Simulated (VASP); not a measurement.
# ZnAsPt2 (R-3m) in VASP: single point with PBE

Aim: the single point of ZnAsPt2 with PBE.

Program: VASP 6.6.1. These are calculated values, not measurements. Logs are shortened: lines on timing, memory, paths and dates and some standing lists are left out, and cuts for length are marked.

## Step 1: The cell of the first run

It takes space group R-3m (No. 166, trigonal). Conventional cell: a = 3.480 Å, b = 3.480 Å, c = 18.112 Å, α = 90.00°, β = 90.00°, γ = 120.00°. Within 3.7 Å of Zn (site symmetry -3m) lie 6 Pt at 2.63 Å and 6 Zn at 3.48 Å and 6 As at 3.63 Å. As (site symmetry -3m) has 6 Pt at 2.41 Å within 3.2 Å. Within 3.2 Å of Pt (site symmetry 3m) lie 3 As at 2.41 Å and 3 Zn at 2.63 Å.

## Step 2: Single point, PBE

The input, INCAR:

```
SYSTEM = ZnAsPt2
PREC = Accurate
ENCUT = 500
EDIFF = 1E-6
ISMEAR = -1
SIGMA = 0.1
LREAL = .FALSE.
LASPH = .TRUE.
NELM = 120
ALGO = Normal
ISIF = 2
LWAVE = .FALSE.
LCHARG = .FALSE.
GGA = PE
NBANDS = 26
GGA_COMPAT = .FALSE.
```

The input, KPOINTS:

```
Automatic mesh
0
G
  10 10 10
  0 0 0
```

The input, POSCAR:

```
ZnAsPt2
1.0
    3.4800950000      0.0000000000      0.0000000000
   -1.7400470000      3.0138510000      0.0000000000
   -1.7400470000      1.0046140000      6.0374980000
Zn As Pt
1 1 2
Direct
    0.5000000000      0.5000000000      0.5000000000
    0.0000000000      0.0000000000      0.0000000000
    0.2600000000      0.7400000000      0.7800000000
    0.7400000000      0.2600000000      0.2200000000
```

Potentials or basis: VASP PAW PBE potentials, release 64 (Zn, As, Pt).

Command:

```
$ cat potpaw_PBE.64/Zn/POTCAR potpaw_PBE.64/As/POTCAR potpaw_PBE.64/Pt/POTCAR > POTCAR
$ mpirun -np 1 vasp_std > vasp.out
```

OUTCAR:

```text
SYSTEM = ZnAsPt2
   PREC = Accurate
   ENCUT = 500
   EDIFF = 1E-6
   ISMEAR = -1
   LREAL = .FALSE.
   LASPH = .TRUE.
   NELM = 120
   ISIF = 2
   GGA = PE

 ion  position               nearest neighbor table
   1  0.500  0.500  0.500-   3 2.63   4 2.63   3 2.63   4 2.63   3 2.63   4 2.63
   2  0.000  0.000  0.000-   3 2.41   4 2.41   4 2.41   3 2.41   4 2.41   3 2.41
   3  0.260  0.740  0.780-   2 2.41   2 2.41   2 2.41   1 2.63   1 2.63   1 2.63   4 3.33   4 3.33
                             4 3.33
   4  0.740  0.260  0.220-   2 2.41   2 2.41   2 2.41   1 2.63   1 2.63   1 2.63   3 3.33   3 3.33
                             3 3.33

  LATTYP: Found a trigonal (rhomboedric) cell.
 ALAT       =     6.3630507952
 COS(alpha) =     0.8504378684

  Lattice vectors:

 A1 = (  -0.0000000000,  -2.0092370000,   6.0374980000)
 A2 = (   1.7400480000,   1.0046140000,   6.0374980000)
 A3 = (  -1.7400470000,   1.0046140000,   6.0374980000)

Analysis of symmetry for initial positions (statically):
=====================================================================
 Subroutine PRICEL returns:
 Original cell was already a primitive cell.

 Routine SETGRP: Setting up the symmetry group for a
 trigonal (rhombohedral) supercell.

 Subroutine GETGRP returns: Found 12 space group operations
 (whereof 12 operations were pure point group operations)
 out of a pool of 12 trial point group operations.

The static configuration has the point symmetry D_3d.

Analysis of symmetry for dynamics (positions and initial velocities):
=====================================================================
 Subroutine PRICEL returns:
 Original cell was already a primitive cell.

 Routine SETGRP: Setting up the symmetry group for a
 trigonal (rhombohedral) supercell.

 Subroutine GETGRP returns: Found 12 space group operations
 (whereof 12 operations were pure point group operations)
 out of a pool of 12 trial point group operations.

The dynamic configuration has the point symmetry D_3d.

 Subroutine INISYM returns: Found 12 space group operations
 (whereof 12 operations are pure point group operations),
 and found     1 'primitive' translations

----------------------------------------------------------------------------------------

                                     Primitive cell

  volume of cell :      63.3242

  direct lattice vectors                    reciprocal lattice vectors
     3.480095000  0.000000000  0.000000000     0.287348478  0.165900655  0.055210575
    -1.740047000  3.013851000  0.000000000     0.000000000  0.331801406 -0.055210343
    -1.740047000  1.004614000  6.037498000     0.000000000  0.000000000  0.165631525

  length of vectors
     3.480095000  3.480095029  6.363049187     0.336363468  0.336363427  0.165631525

  position of ions in fractional coordinates (direct lattice)
     0.500000000  0.500000000  0.500000000
     0.000000000  0.000000000  0.000000000
     0.260000000  0.740000000  0.780000000
     0.740000000  0.260000000  0.220000000

  ion indices of the primitive-cell ions
   primitive index   ion index
                 1           1
                 2           2
                 3           3
                 4           4

----------------------------------------------------------------------------------------

 KPOINTS: Automatic mesh

Automatic generation of k-mesh.
 Grid dimensions read from file:
 generate k-points for:   10   10   10

 Generating k-lattice:

  Cartesian coordinates                     Fractional coordinates (reciprocal lattice)
     0.028734848  0.016590066  0.005521057     0.100000000  0.000000000 -0.000000000
     0.000000000  0.033180141 -0.005521034     0.000000000  0.100000000 -0.000000000
     0.000000000  0.000000000  0.016563152     0.000000000  0.000000000  0.100000000

  Length of vectors
     0.033636347  0.033636343  0.016563152

  Shift w.r.t. Gamma in fractional coordinates (k-lattice)
     0.000000000  0.000000000  0.000000000

 Subroutine IBZKPT returns following result:
 ===========================================

 Found    116 irreducible k-points:

 Following reciprocal coordinates:
            Coordinates               Weight
  0.000000  0.000000  0.000000      1.000000
  0.100000 -0.000000  0.000000      6.000000
  0.200000 -0.000000  0.000000      6.000000
  0.300000  0.000000  0.000000      6.000000
  0.400000 -0.000000  0.000000      6.000000
  0.500000  0.000000  0.000000      3.000000
[... 16 lines left out ...]
  0.300000  0.300000 -0.000000      6.000000
  0.400000  0.300000 -0.000000     12.000000
 [... further k-points ...]
   k-points           NKPTS =    116   k-points in BZ     NKDIM =    116   number of bands    NBANDS=     26
   number of dos      NEDOS =    301   number of ions     NIONS =      4
   total plane-waves  NPLWV =  37632
   dimension x,y,z NGX =    28 NGY =   28 NGZ =   48
   dimension x,y,z NGXF=    56 NGYF=   56 NGZF=   96
   ions per type =               1   1   2
   NGX,Y,Z   is equivalent  to a cutoff of  13.38, 13.38, 12.54 a.u.
   NGXF,Y,Z  is equivalent  to a cutoff of  26.75, 26.75, 25.08 a.u.
 SYSTEM =  ZnAsPt2
   PREC   = accura    normal or accurate (medium, high low for compatibility)
   ISTART =      0    job   : 0-new  1-cont  2-samecut
   ICHARG =      2    charge: 1-file 2-atom 10-const
   ISPIN  =      1    spin polarized calculation?
   LNONCOLLINEAR =      F non collinear calculations
   LSORBIT =      F    spin-orbit coupling
   LASPH  =      T    aspherical Exc in radial PAW
   ENCUT  =  500.0 eV  36.75 Ry    6.06 a.u.   6.35  6.35 11.60*2*pi/ulx,y,z
   NELM   =    120;   NELMIN=  2; NELMDL= -5     # of ELM steps
   EDIFF  = 0.1E-05   stopping-criterion for ELM
   LREAL  =      F    real-space projection
   EDIFFG = 0.1E-04   stopping-criterion for IOM
   NSW    =      0    number of steps for IOM
   IBRION =     -1    ionic relax: 0-MD 1-quasi-New 2-CG
   NFREE  =      0    steps in history (QN), initial steepest desc. (CG)
   ISIF   =      2    stress and relaxation
   ISYM   =      2    0-nonsym 1-usesym 2-fastsym
   POTIM  = 0.5000    time-step for ionic-motion
   TEBEG  =    0.0;   TEEND  =   0.0 temperature during run
   PSTRESS=    0.0 pullay stress
   NELECT =      37.0000    total number of electrons
   NUPDOWN=      -1.0000    fix difference up-down
   EMIN   =  10.00;   EMAX   =-10.00  energy-range for DOS
   EFERMI =   0.00;   METHOD = LEGACY
   ISMEAR =    -1;   SIGMA  =   0.10  broadening in eV -4-tet -1-fermi 0-gaus
   EFERMI_NEDOS =   21; number of points for ismear=-14 and -15
   IALGO  =     38    algorithm
   IMIX   =      4    mixing-type and parameters
     AMIX     =   0.40;   BMIX     =  1.00
     AMIX_MAG =   1.60;   BMIX_MAG =  1.00
  volume/ion in A,a.u.               =      15.83       106.83
  Fermi-wavevector in a.u.,A,eV,Ry     =   1.368628  2.586332 25.485655  1.873143
  Thomas-Fermi vector in A             =   2.494575
   LORBIT       =      0    0 simple, 1 ext, 2 COOP (PROOUT), +10 PAW based schemes
   GGA     = PE    functional components
   LHFCALC =     F    Hartree Fock is set to
   AEXX    =    0.0000 exact exchange contribution
   IVDW    =     0    specifies the selected vdW correction
   LEPSILON=     F    determine dielectric tensor
   LRPA    =     F    only Hartree local field effects (RPA)
 non-spin polarized calculation
  energy-cutoff  :      500.00
  volume of cell :       63.32
 maximum number of plane-waves:      1625
 NGX is ok and might be reduce to    28

 number of electron      37.0000006 magnetization

 Free energy of the ion-electron system (eV)
  ---------------------------------------------------
  ext. energy  EPLUGINS =         0.00000000
  ---------------------------------------------------
  free energy    TOTEN  =       -17.85637848 eV

  energy without entropy =      -17.80586620  energy(sigma->0) =      -17.83112234

 E-fermi :   8.2487     XC(G=0): -12.1804

 val. band max:        8.2359085777   @ k =   0.2000  -0.2000   0.3000
 cond. band min:       8.2495072933   @ k =   0.3000   0.0000   0.1000
 fundamental gap:      0.0135987155
 Fermi energy:         8.2486893701

 k-point     1 :       0.0000    0.0000    0.0000
  band No.  band energies     occupation
      1      -6.1944      2.00000
      2       0.1779      2.00000
      3       0.7718      2.00000
      4       0.8051      2.00000
      5       0.8051      2.00000
      6       1.0214      2.00000
[... 18 lines left out ...]
     25      18.0197      0.00000
     26      18.2062      0.00000

 k-point     2 :       0.1000   -0.0000    0.0000
  band No.  band energies     occupation
      1      -6.0653      2.00000
      2       0.2752      2.00000
      3       0.8099      2.00000
      4       0.8103      2.00000
      5       0.8307      2.00000
      6       1.0403      2.00000
[... 18 lines left out ...]
     25      17.9591      0.00000
     26      18.1938      0.00000

 k-point     3 :       0.2000   -0.0000    0.0000
  band No.  band energies     occupation
      1      -5.7065      2.00000
      2       0.4782      2.00000
      3       0.8053      2.00000
      4       0.8188      2.00000
      5       0.9450      2.00000
      6       0.9865      2.00000
[... 18 lines left out ...]
     25      17.7431      0.00000
     26      18.3100      0.00000

 k-point     4 :       0.3000    0.0000    0.0000
  band No.  band energies     occupation
      1      -5.2082      2.00000
      2       0.4757      2.00000
      3       0.7007      2.00000
      4       0.8215      2.00000
      5       0.8344      2.00000
      6       1.1086      2.00000
[... 18 lines left out ...]
     25      15.9728      0.00000
     26      18.0058      0.00000
[... 496 lines left out ...]
      1      -5.6956      2.00000
      2       0.2413      2.00000
      3       0.7737      2.00000
      4       0.7968      2.00000
      5       0.8798      2.00000
      6       0.9942      2.00000
[... 18 lines left out ...]
     25      17.3251      0.00000
     26      17.7658      0.00000

 k-point    23 :       0.3000    0.3000   -0.0000
  band No.  band energies     occupation
      1      -4.3539      2.00000
      2       0.5523      2.00000
      3       0.7531      2.00000
      4       0.9218      2.00000
      5       0.9432      2.00000
      6       1.0676      2.00000
[... 18 lines left out ...]
     25      17.6068      0.00000
     26      17.7988      0.00000

 k-point    24 :       0.4000    0.3000   -0.0000
  band No.  band energies     occupation
      1      -4.3516      2.00000
      2       0.4900      2.00000
      3       0.7522      2.00000
      4       0.9374      2.00000
      5       0.9724      2.00000
      6       1.0392      2.00000
[... 18 lines left out ...]
     25      16.5675      0.00000
     26      17.5798      0.00000

 [... further k-points ...]

------------------------ aborting loop because EDIFF is reached ----------------------------------------

  FORCE on cell =-STRESS in cart. coord.  units (eV):
  Direction    XX          YY          ZZ          XY          YZ          ZX
  --------------------------------------------------------------------------------------
  -------------------------------------------------------------------------------------
  Total        8.2276930      8.2276948      8.1047076      0.0000014     -0.0000040      0.0000004
  in kB      208.1703079    208.1703524    205.0586312      0.0000345     -0.0001019      0.0000113
  external PRESSURE =     207.1330972 kB  Pullay stress =       0.0000000 kB

 VOLUME and BASIS-vectors are now :
 -----------------------------------------------------------------------------
  energy-cutoff  :      500.00
  volume of cell :       63.32
      direct lattice vectors                 reciprocal lattice vectors
     3.480095000  0.000000000  0.000000000     0.287348478  0.165900655  0.055210575
    -1.740047000  3.013851000  0.000000000     0.000000000  0.331801406 -0.055210343
    -1.740047000  1.004614000  6.037498000     0.000000000  0.000000000  0.165631525

 POSITION                                       TOTAL-FORCE (eV/Angst)
 -----------------------------------------------------------------------------------
      0.00000      2.00923      3.01875        -0.000000     -0.000000      0.000000
      0.00000      0.00000      0.00000        -0.000000      0.000000      0.000000
     -1.74005      3.01385      4.70925        -0.000000      0.000001     -1.955059
      1.74005      1.00462      1.32825         0.000000     -0.000001      1.955059
 -----------------------------------------------------------------------------------
    total drift:                                0.000000      0.000000      0.000000

  FREE ENERGIE OF THE ION-ELECTRON SYSTEM (eV)
  ---------------------------------------------------
  free  energy   TOTEN  =       -17.8563784778 eV

  energy  without entropy=      -17.8058661971  energy(sigma->0) =      -17.83112234
```

Run time: 2.7 min. Hardware: 1 thread of Intel Xeon 8481C, shared host; peak memory 0.33 GiB.

What came out:

```
Free energy            : -17.8564 eV
Pressure               : 20.7 GPa
Largest force          : 1.955 eV/Å
Band gap on the k mesh : zero (an odd number of electrons rules out a gap without spin polarisation)
```

Forces in eV/Å, atoms in the order of the input:
```
Zn   0.000  0.000  0.000
As   0.000  0.000  0.000
Pt   0.000  0.000 -1.955
Pt   0.000  0.000  1.955
```

Stress tensor (GPa, compression positive):
```
20.82  0.00  0.00
 0.00 20.82  0.00
 0.00  0.00 20.51
```

Caveat: the cell stands under pressure; spin-orbit coupling is left out, which moves the levels of the heavy elements; forces of over 1 eV/Å act on the atoms, so gaps and moduli don't describe the material at rest.
